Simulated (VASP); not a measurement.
# Hf (Im-3m) in VASP: notebook, part 3 of 3

VASP 6.6.1.

### Step 6. Single point, LDA

This run uses another cell than the first one, of 16.79 Å³/atom.

INCAR

```
PREC = Accurate
ENCUT = 500
EDIFF = 1E-6
ISMEAR = 0
SIGMA = 0.1
LREAL = F
LASPH = T
NELM = 120
ALGO = Normal
ISIF = 2
LWAVE = F
LCHARG = T
LELF = T
LVHAR = T
NBANDS = 11
GGA_COMPAT = F
```

KPOINTS

```
regular mesh
0
Gamma
  18 18 18
```

POSCAR

```
Hf
1.0
   -1.6130958421      1.6130958421      1.6130958421
    1.6130958421     -1.6130958421      1.6130958421
    1.6130958421      1.6130958421     -1.6130958421
Hf
1
Direct
    0.0000000000      0.0000000000      0.0000000000
```

Potentials or basis: VASP PAW LDA potentials, release 64 (Hf_pv).

Command:

```sh
> cat potpaw_LDA.64/Hf_pv/POTCAR > POTCAR
> mpirun -np 1 vasp_std > vasp.out
```

OUTCAR:

```text
PREC = Accurate
   ENCUT = 500
   EDIFF = 1E-6
   ISMEAR = 0
   LREAL = F
   LASPH = T
   NELM = 120
   ISIF = 2

 ion  position               nearest neighbor table
   1  0.000  0.000  0.000-

  LATTYP: Found a body centered cubic cell.
 ALAT       =     3.2261916842

  Lattice vectors:

 A1 = (  -1.6130958421,   1.6130958421,   1.6130958421)
 A2 = (   1.6130958421,  -1.6130958421,   1.6130958421)
 A3 = (   1.6130958421,   1.6130958421,  -1.6130958421)

Analysis of symmetry for initial positions (statically):
=====================================================================
 Subroutine PRICEL returns:
 Original cell was already a primitive cell.

 Routine SETGRP: Setting up the symmetry group for a
 body centered cubic supercell.

 Subroutine GETGRP returns: Found 48 space group operations
 (whereof 48 operations were pure point group operations)
 out of a pool of 48 trial point group operations.

The static configuration has the point symmetry O_h .

Analysis of symmetry for dynamics (positions and initial velocities):
=====================================================================
 Subroutine PRICEL returns:
 Original cell was already a primitive cell.

 Routine SETGRP: Setting up the symmetry group for a
 body centered cubic supercell.

 Subroutine GETGRP returns: Found 48 space group operations
 (whereof 48 operations were pure point group operations)
 out of a pool of 48 trial point group operations.

The dynamic configuration has the point symmetry O_h .

 Subroutine INISYM returns: Found 48 space group operations
 (whereof 48 operations are pure point group operations),
 and found     1 'primitive' translations

----------------------------------------------------------------------------------------

                                     Primitive cell
[... 112 lines left out ...]
  Thomas-Fermi vector in A             =   2.502560
   LORBIT       =      0    0 simple, 1 ext, 2 COOP (PROOUT), +10 PAW based schemes
   GGA     = CA    functional components
   LHFCALC =     F    Hartree Fock is set to
   AEXX    =    0.0000 exact exchange contribution
   IVDW    =     0    specifies the selected vdW correction
   LEPSILON=     F    determine dielectric tensor
   LRPA    =     F    only Hartree local field effects (RPA)
 non-spin polarized calculation
 Gauss-broadening in eV      SIGMA  =   0.10
  energy-cutoff  :      500.00
  volume of cell :       16.79
 maximum number of plane-waves:       440
   NGX = 11   NGY = 11   NGZ = 11

 number of electron      10.0000000 magnetization

 Free energy of the ion-electron system (eV)
  ---------------------------------------------------
  ext. energy  EPLUGINS =         0.00000000
  ---------------------------------------------------
  free energy    TOTEN  =       -10.25398949 eV

  energy without entropy =      -10.24990017  energy(sigma->0) =      -10.25194483

 E-fermi :   6.6424     XC(G=0): -12.8380

 val. band max:        6.6111838545   @ k =   0.2222   0.1667   0.0000
 cond. band min:       6.6552024059   @ k =  -0.4444  -0.4444   0.1111
 fundamental gap:      0.0440185514
 Fermi energy:         6.6424029829

 k-point     1 :       0.0000    0.0000    0.0000
  band No.  band energies     occupation
      1     -21.9428      2.00000
      2     -21.9428      2.00000
      3     -21.9428      2.00000
      4      -1.1270      2.00000
      5       8.2148      0.00000
      6       8.2148      0.00000
      7       8.2148      0.00000
      8      11.9276      0.00000
      9      11.9276      0.00000
     10      19.9013      0.00000
     11      21.4139      0.00000
[... 309 lines left out ...]
 k-point    24 :       0.3889    0.1111   -0.0000
  band No.  band energies     occupation
      1     -23.8724      2.00000
      2     -22.6436      2.00000
      3     -22.0601      2.00000
      4       2.7376      2.00000
      5       5.5698      2.00000
      6       8.3508      0.00000
      7      11.7548      0.00000
      8      13.4492      0.00000
      9      16.9491      0.00000
     10      19.8045      0.00000
     11      19.9392      0.00000

 [... further k-points ...]

------------------------ aborting loop because EDIFF is reached ----------------------------------------

  FORCE on cell =-STRESS in cart. coord.  units (eV):
  Direction    XX          YY          ZZ          XY          YZ          ZX
  --------------------------------------------------------------------------------------
  -------------------------------------------------------------------------------------
  Total        3.1857522      3.1857522      3.1857522      0.0000000      0.0000000     -0.0000000
  in kB      304.0059358    304.0059358    304.0059358      0.0000000      0.0000000     -0.0000000
  external PRESSURE =     304.0059358 kB  Pullay stress =       0.0000000 kB

 VOLUME and BASIS-vectors are now :
 -----------------------------------------------------------------------------
  energy-cutoff  :      500.00
  volume of cell :       16.79
      direct lattice vectors                 reciprocal lattice vectors
    -1.613095842  1.613095842  1.613095842     0.000000000  0.309962984  0.309962984
     1.613095842 -1.613095842  1.613095842     0.309962984  0.000000000  0.309962984
     1.613095842  1.613095842 -1.613095842     0.309962984  0.309962984  0.000000000

 POSITION                                       TOTAL-FORCE (eV/Angst)
 -----------------------------------------------------------------------------------
      0.00000      0.00000      0.00000         0.000000     -0.000000      0.000000
 -----------------------------------------------------------------------------------
    total drift:                                0.000000     -0.000000      0.000000

  FREE ENERGIE OF THE ION-ELECTRON SYSTEM (eV)
  ---------------------------------------------------
  free  energy   TOTEN  =       -10.2539894870 eV

  energy  without entropy=      -10.2499001661  energy(sigma->0) =      -10.25194483
```

OSZICAR:

```text
N       E                     dE             d eps       ncg     rms          rms(c)
DAV:   1     0.130967891886E+02    0.13097E+02   -0.57373E+03  4410   0.849E+02
DAV:   2    -0.101006559550E+02   -0.23197E+02   -0.22419E+02  5346   0.158E+02
DAV:   3    -0.104849673884E+02   -0.38431E+00   -0.38093E+00  5225   0.140E+01
DAV:   4    -0.104858262771E+02   -0.85889E-03   -0.85880E-03  4808   0.794E-01
DAV:   5    -0.104858286589E+02   -0.23818E-05   -0.23812E-05  4963   0.369E-02    0.500E+01
DAV:   6    -0.103187898058E+02    0.16704E+00   -0.12472E-01  4851   0.255E+00    0.295E+01
DAV:   7    -0.102561300014E+02    0.62660E-01   -0.17727E-01  4830   0.298E+00    0.132E+00
DAV:   8    -0.102539767797E+02    0.21532E-02   -0.90663E-03  4671   0.726E-01    0.715E-02
DAV:   9    -0.102539887378E+02   -0.11958E-04   -0.82705E-05  4992   0.897E-02    0.364E-02
DAV:  10    -0.102539894870E+02   -0.74918E-06   -0.57211E-06  4728   0.187E-02
   1 F= -.10253989E+02 E0= -.10251945E+02  d E =-.408932E-02
```

It took 18 s on 1 thread of Intel Xeon 8481C, shared host; peak memory 0.14 GiB.

What came out:

```
Free energy            : -10.2540 eV
Pressure               : 30.4 GPa
Band gap on the k mesh : zero (bands 5 and 6 overlap by 2.62 eV)
```

Caveat: the cell stands under pressure; spin-orbit coupling is left out, which moves the levels of the heavy elements.

### Step 7. The runs side by side

| task | cell | gap on the mesh (eV) | pressure (GPa) |
| --- | --- | --- | --- |
| single point | a = 2.646 Å, angles 109.5°, 1 atom | none | 75.3 |
| relaxation of cell and atoms | relaxed to 100 GPa from a = 2.646 Å, angles 109.5°, 1 atom | none | 100.0 |
| single point | a = 2.794 Å, angles 109.5°, 1 atom | none | 30.4 |
| relaxation of cell and atoms | relaxed to 1e-06 GPa from a = 2.890 Å, angles 109.5°, 1 atom | none | 0.0 |

Alike in all rows: level LDA; potentials or basis VASP PAW LDA potentials, release 64 (Hf_pv); no spin polarisation; k mesh 18 × 18 × 18; cutoff (eV) 500; smearing gaussian 0.1 eV.

Caveats: spin-orbit coupling is left out, which moves the levels of the heavy elements; the cell stands under pressure (at least some runs); the cell is relaxed towards a set pressure, so the run minimises the enthalpy, not the energy (at least some runs).

Absolute energies hang on the potentials; compare differences alone.

The gap in the log of VASP goes by the Fermi energy; the results here count the filled bands.